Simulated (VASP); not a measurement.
# NaI (P1) in VASP: notebook

Runs on NaI. Level: PBEsol. Tasks: single point.

All numbers are computed with VASP 6.6.1; they aren't measurements. Logs are shortened: lines on timing, memory, paths and dates and some standing lists are left out, and cuts for length are marked.

## 1. The cell of the first run

The typed cell holds 8 atoms: a = 4.622 Å, b = 8.539 Å, c = 7.798 Å, α = 90.00°, β = 90.00°, γ = 90.00°.

## 2. Single point, PBEsol

INCAR reads:

```
SYSTEM = NaI
PREC     = Accurate       ! precision mode
ENCUT    = 400            ! plane-wave cutoff, eV
EDIFF    = 1E-6           ! SCF threshold, eV
ISMEAR   = 0              ! smearing method
SIGMA    = 0.01           ! smearing width, eV
LREAL    = .False.        ! projectors in reciprocal space
LASPH    = .True.         ! aspherical terms in the spheres
NELM     = 120            ! most SCF steps
ALGO     = Normal         ! electronic algorithm
ISIF     = 2              ! what is computed and relaxed
LWAVE    = .False.        ! write WAVECAR
LCHARG   = .False.        ! write CHGCAR
GGA      = PS             ! functional
NBANDS   = 38             ! bands
GGA_COMPAT= .False.
```

KPOINTS reads:

```
regular mesh
0
Gamma
  2 1 1
  0 0 0
```

POSCAR reads:

```
NaI
1.0
    4.6222093100      0.0000000000      0.0000000000
    0.0000000000      8.5394032000      0.0000000000
    0.0000000000      0.0000000000      7.7983840000
Na I
4 4
Direct
    0.2459724179      0.2426911988      0.2704730878
    0.7693338318      0.2602175993      0.7248005484
    0.2921749989      0.7496659720      0.2881181537
    0.7194568175      0.7460411285      0.7388262748
    0.2422112295      0.0013237459      0.7394103701
    0.7512134928     -0.0113899060      0.2485552135
    0.2467761461      0.5079801127      0.7458649125
    0.7549192964      0.5023368612      0.2621444392
```

Potentials or basis: VASP PAW PBE potentials, release 64 (Na_pv, I).

Launch:

```sh
cat potpaw_PBE.64/Na_pv/POTCAR potpaw_PBE.64/I/POTCAR > POTCAR
mpirun -np 1 vasp_std > vasp.out
```

OUTCAR:

```text
SYSTEM = NaI
   PREC = Accurate
   ENCUT = 400
   EDIFF = 1E-6
   ISMEAR = 0
   LREAL = .False.
   LASPH = .True.
   NELM = 120
   ISIF = 2
   GGA = PS

 ion  position               nearest neighbor table
   1  0.246  0.243  0.270-   6 3.16   8 3.17
   2  0.769  0.260  0.725-   7 3.06   5 3.11
   3  0.292  0.750  0.288-   6 2.96   8 3.01
   4  0.719  0.746  0.739-   7 2.98   5 3.10   7 3.17
   5  0.242  0.001  0.739-   4 3.10   2 3.11
   6  0.751  0.989  0.249-   3 2.96   1 3.16
   7  0.247  0.508  0.746-   4 2.98   2 3.06   4 3.17
   8  0.755  0.502  0.262-   3 3.01   1 3.17

  LATTYP: Found a simple orthorhombic cell.
 ALAT       =     4.6222093100
 B/A-ratio  =     1.6871550977
 C/A-ratio  =     1.8474721994

  Lattice vectors:

 A1 = (  -4.6222093100,   0.0000000000,   0.0000000000)
 A2 = (   0.0000000000,   0.0000000000,   7.7983840000)
 A3 = (   0.0000000000,   8.5394032000,   0.0000000000)

Analysis of symmetry for initial positions (statically):
=====================================================================
 Subroutine PRICEL returns:
 Original cell was already a primitive cell.

 Routine SETGRP: Setting up the symmetry group for a
 simple orthorhombic supercell.

 Subroutine GETGRP returns: Found  1 space group operations
 (whereof  1 operations were pure point group operations)
 out of a pool of  8 trial point group operations.

The static configuration has the point symmetry C_1 .

Analysis of symmetry for dynamics (positions and initial velocities):
=====================================================================
 Subroutine PRICEL returns:
 Original cell was already a primitive cell.

 Routine SETGRP: Setting up the symmetry group for a
 simple orthorhombic supercell.

 Subroutine GETGRP returns: Found  1 space group operations
 (whereof  1 operations were pure point group operations)
 out of a pool of  8 trial point group operations.

The dynamic configuration has the point symmetry C_1 .

 Subroutine INISYM returns: Found  1 space group operations
 (whereof  1 operations are pure point group operations),
 and found     1 'primitive' translations

----------------------------------------------------------------------------------------

                                     Primitive cell

  volume of cell :     307.8093

  direct lattice vectors                    reciprocal lattice vectors
     4.622209310  0.000000000  0.000000000     0.216346758  0.000000000  0.000000000
     0.000000000  8.539403200  0.000000000     0.000000000  0.117104202  0.000000000
     0.000000000  0.000000000  7.798384000     0.000000000  0.000000000  0.128231695

  length of vectors
     4.622209310  8.539403200  7.798384000     0.216346758  0.117104202  0.128231695

  position of ions in fractional coordinates (direct lattice)
     0.245972418  0.242691199  0.270473088
     0.769333832  0.260217599  0.724800548
     0.292174999  0.749665972  0.288118154
     0.719456818  0.746041129  0.738826275
     0.242211230  0.001323746  0.739410370
     0.751213493  0.988610094  0.248555213
     0.246776146  0.507980113  0.745864912
     0.754919296  0.502336861  0.262144439

  ion indices of the primitive-cell ions
   primitive index   ion index
                 1           1
                 2           2
                 3           3
                 4           4
                 5           5
                 6           6
                 7           7
                 8           8

----------------------------------------------------------------------------------------

 KPOINTS: regular mesh

Automatic generation of k-mesh.
 Grid dimensions read from file:
 generate k-points for:    2    1    1

 Generating k-lattice:

  Cartesian coordinates                     Fractional coordinates (reciprocal lattice)
     0.108173379  0.000000000  0.000000000     0.500000000  0.000000000  0.000000000
     0.000000000  0.117104202  0.000000000     0.000000000  1.000000000  0.000000000
     0.000000000  0.000000000  0.128231695     0.000000000  0.000000000  1.000000000

  Length of vectors
     0.108173379  0.117104202  0.128231695

  Shift w.r.t. Gamma in fractional coordinates (k-lattice)
     0.000000000  0.000000000  0.000000000

 Subroutine IBZKPT returns following result:
 ===========================================

 Found      2 irreducible k-points:

 Following reciprocal coordinates:
            Coordinates               Weight
  0.000000  0.000000  0.000000      1.000000
  0.500000  0.000000  0.000000      1.000000
   k-points           NKPTS =      2   k-points in BZ     NKDIM =      2   number of bands    NBANDS=     38
   number of dos      NEDOS =    301   number of ions     NIONS =      8
   total plane-waves  NPLWV =  90720
   dimension x,y,z NGX =    30 NGY =   56 NGZ =   54
   dimension x,y,z NGXF=    60 NGYF=  112 NGZF=  108
   ions per type =               4   4
   NGX,Y,Z   is equivalent  to a cutoff of  10.79, 10.90, 11.51 a.u.
   NGXF,Y,Z  is equivalent  to a cutoff of  21.58, 21.80, 23.02 a.u.
 SYSTEM =  NaI
   PREC   = accura    normal or accurate (medium, high low for compatibility)
   ISTART =      0    job   : 0-new  1-cont  2-samecut
   ICHARG =      2    charge: 1-file 2-atom 10-const
   ISPIN  =      1    spin polarized calculation?
   LNONCOLLINEAR =      F non collinear calculations
   LSORBIT =      F    spin-orbit coupling
   LASPH  =      T    aspherical Exc in radial PAW
   ENCUT  =  400.0 eV  29.40 Ry    5.42 a.u.   7.54 13.93 12.72*2*pi/ulx,y,z
   NELM   =    120;   NELMIN=  2; NELMDL= -5     # of ELM steps
   EDIFF  = 0.1E-05   stopping-criterion for ELM
   LREAL  =      F    real-space projection
   EDIFFG = 0.1E-04   stopping-criterion for IOM
   NSW    =      0    number of steps for IOM
   IBRION =     -1    ionic relax: 0-MD 1-quasi-New 2-CG
   NFREE  =      0    steps in history (QN), initial steepest desc. (CG)
   ISIF   =      2    stress and relaxation
   ISYM   =      2    0-nonsym 1-usesym 2-fastsym
   POTIM  = 0.5000    time-step for ionic-motion
   TEBEG  =    0.0;   TEEND  =   0.0 temperature during run
   PSTRESS=    0.0 pullay stress
   NELECT =      56.0000    total number of electrons
   NUPDOWN=      -1.0000    fix difference up-down
   EMIN   =  10.00;   EMAX   =-10.00  energy-range for DOS
   EFERMI =   0.00;   METHOD = LEGACY
   ISMEAR =     0;   SIGMA  =   0.01  broadening in eV -4-tet -1-fermi 0-gaus
   EFERMI_NEDOS =   21; number of points for ismear=-14 and -15
   IALGO  =     38    algorithm
   IMIX   =      4    mixing-type and parameters
     AMIX     =   0.40;   BMIX     =  1.00
     AMIX_MAG =   1.60;   BMIX_MAG =  1.00
  volume/ion in A,a.u.               =      38.48       259.65
  Fermi-wavevector in a.u.,A,eV,Ry     =   0.927635  1.752975 11.707893  0.860506
  Thomas-Fermi vector in A             =   2.053725
   LORBIT       =      0    0 simple, 1 ext, 2 COOP (PROOUT), +10 PAW based schemes
   GGA     = PS    functional components
   LHFCALC =     F    Hartree Fock is set to
   AEXX    =    0.0000 exact exchange contribution
   IVDW    =     0    specifies the selected vdW correction
   LEPSILON=     F    determine dielectric tensor
   LRPA    =     F    only Hartree local field effects (RPA)
 non-spin polarized calculation
 Gauss-broadening in eV      SIGMA  =   0.01
  energy-cutoff  :      400.00
  volume of cell :      307.81
 maximum number of plane-waves:      5605
   NGX = 15   NGY = 27   NGZ = 25

 number of electron      55.9999997 magnetization

 Free energy of the ion-electron system (eV)
  ---------------------------------------------------
  ext. energy  EPLUGINS =         0.00000000
  ---------------------------------------------------
  free energy    TOTEN  =       -20.53821351 eV

  energy without entropy =      -20.53821351  energy(sigma->0) =      -20.53821351

 E-fermi :   0.7073     XC(G=0):  -7.2050

 val. band max:        0.5978990522   @ k =   0.0000   0.0000   0.0000
 cond. band min:       3.1697902043   @ k =   0.0000   0.0000   0.0000
 fundamental gap:      2.5718911521
 Fermi energy:         0.7073479067

 k-point     1 :       0.0000    0.0000    0.0000
  band No.  band energies     occupation
      1     -22.7661      2.00000
      2     -22.7474      2.00000
      3     -22.7194      2.00000
      4     -22.7156      2.00000
      5     -22.7025      2.00000
      6     -22.6992      2.00000
[... 30 lines left out ...]
     37       7.1817      0.00000
     38       7.2074      0.00000

 k-point     2 :       0.5000    0.0000    0.0000
  band No.  band energies     occupation
      1     -22.7658      2.00000
      2     -22.7474      2.00000
      3     -22.7218      2.00000
      4     -22.7149      2.00000
      5     -22.7050      2.00000
      6     -22.6985      2.00000
[... 30 lines left out ...]
     37       7.5667      0.00000
     38       7.6301      0.00000

------------------------ aborting loop because EDIFF is reached ----------------------------------------

  FORCE on cell =-STRESS in cart. coord.  units (eV):
  Direction    XX          YY          ZZ          XY          YZ          ZX
  --------------------------------------------------------------------------------------
  -------------------------------------------------------------------------------------
  Total        1.5815060      3.2720707     -1.5832294      0.2168406      0.0334420      0.0257546
  in kB        8.2318923     17.0314457     -8.2408627      1.1286766      0.1740689      0.1340552
  external PRESSURE =       5.6741584 kB  Pullay stress =       0.0000000 kB

 VOLUME and BASIS-vectors are now :
 -----------------------------------------------------------------------------
  energy-cutoff  :      400.00
  volume of cell :      307.81
      direct lattice vectors                 reciprocal lattice vectors
     4.622209310  0.000000000  0.000000000     0.216346758  0.000000000  0.000000000
     0.000000000  8.539403200  0.000000000     0.000000000  0.117104202  0.000000000
     0.000000000  0.000000000  7.798384000     0.000000000  0.000000000  0.128231695

 POSITION                                       TOTAL-FORCE (eV/Angst)
 -----------------------------------------------------------------------------------
      1.13694      2.07244      2.10925         0.045251      0.001772     -0.029908
      3.55602      2.22210      5.65227        -0.142301     -0.082972      0.021132
      1.35049      6.40170      2.24686        -0.320040     -0.051513      0.011545
      3.32548      6.37075      5.76165         0.210209      0.158183      0.049666
      1.11955      0.01130      5.76621         0.010048      0.112384     -0.109597
      3.47227      8.44214      1.93833         0.119410      0.231921     -0.037327
      1.14065      4.33785      5.81654        -0.015513     -0.118949     -0.004634
      3.48940      4.28966      2.04430         0.092936     -0.250826      0.099124
 -----------------------------------------------------------------------------------
    total drift:                                0.000442     -0.001096      0.002562

  FREE ENERGIE OF THE ION-ELECTRON SYSTEM (eV)
  ---------------------------------------------------
  free  energy   TOTEN  =       -20.5382135130 eV

  energy  without entropy=      -20.5382135130  energy(sigma->0) =      -20.53821351
```

Wall time 25 s (1 thread of Intel Xeon Platinum 8259CL at 2.50GHz (Skylake/Cascade Lake), shared host); peak memory 0.26 GiB.

Results:

| Quantity | Value |
| --- | --- |
| Free energy | -20.5382 eV |
| Pressure | 0.6 GPa |
| Largest force | 0.324 eV/Å |
| Band gap on the k mesh | 2.57 eV |

Forces on the atoms (eV/Å):
```
Na   0.045  0.002 -0.030
Na  -0.142 -0.083  0.021
Na  -0.320 -0.052  0.012
Na   0.210  0.158  0.050
I    0.010  0.112 -0.110
I    0.119  0.232 -0.037
I   -0.016 -0.119 -0.005
I    0.093 -0.251  0.099
```

Stress tensor (GPa, compression positive):
```
 0.82  0.11  0.01
 0.11  1.70  0.02
 0.01  0.02 -0.82
```

Levels at points of the mesh, in eV from the valence-band top:
| k point | band 26 | band 27 | band 28 | band 29 | band 30 | band 31 |
| --- | --- | --- | --- | --- | --- | --- |
| (0.00, 0.00, 0.00) | -0.32 | -0.24 | 0.00 | 2.57 | 3.67 | 4.02 |
| (0.50, 0.00, 0.00) | -0.72 | -0.41 | -0.37 | 3.91 | 3.97 | 5.07 |

Caveat: the k points lie up to 0.81 Å⁻¹ apart; the PAW data sets were made with another functional, which shifts forces and pressure a little; spin-orbit coupling is left out, which moves the levels of the heavy elements.

(Continued in part 2 of 2.)
